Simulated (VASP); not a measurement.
**AlCu (rocksalt type): relaxation of cell and atoms with PBE**

AlCu (rocksalt type):

```xyz
2
Lattice="0.0000 2.5255 2.5255 2.5255 0.0000 2.5255 2.5255 2.5255 0.0000" Properties=species:S:1:pos:R:3 pbc="T T T"
Cu    0.0000    0.0000    0.0000
Al    2.5255    2.5255    2.5255
```

```
Program                : VASP 6.6.1
Task                   : relaxation of cell and atoms
Functional             : PBE
Potentials or basis    : VASP PAW PBE potentials, release 64 (Cu, Al)
Cutoff                 : 600 eV
k mesh                 : 13 × 13 × 13
Occupations            : fermi-dirac, width 0.05 eV
Spin                   : no spin polarisation
Target pressure        : -0.12 GPa
Dipole correction      : no
Further INCAR settings : ALGO = Normal; EDIFF = 1e-06; IBRION = 2; EDIFFG = -0.005; NSW = 32; ISIF = 3
```

* Relaxed volume: 16.15 Å³/atom
* Relaxed cell: a = 3.575 Å, b = 3.575 Å, c = 3.575 Å, α = 60.00°, β = 60.00°, γ = 60.00°
* Space group after relaxing (to 0.05 Å): Fm-3m (No. 225)
* Energy change on relaxing (the enthalpy is what falls): +0.0 meV/atom
* Ionic steps: 2
* Pressure after relaxing: -0.1 GPa
* Band gap on the k mesh: zero (band 7 reaches 11.90 eV, above the bottom of band 8 at 4.96 eV)

Final structure:
```
Cu Al
1.0
     0.00000    2.52795    2.52795
     2.52795    0.00000    2.52795
     2.52795    2.52795    0.00000
Cu Al
1 1
Direct
  0.00000 0.00000 0.00000
  0.50000 0.50000 0.50000
```

Levels at points of the mesh, in eV from the Fermi level:
```
           k point  band 5  band 6  band 7  band 8  band 9  band 10
(0.00, 0.00, 0.00)   -3.50   -3.50    5.45    5.45    5.45     9.16
```

Wall time 27 s on 1 thread of Intel(R) Xeon(R) 6975P-C (Granite Rapids) (shared host), peak memory 0.2 GiB.

Caveat: the cell is relaxed towards a set pressure, so the enthalpy falls and the energy may rise.
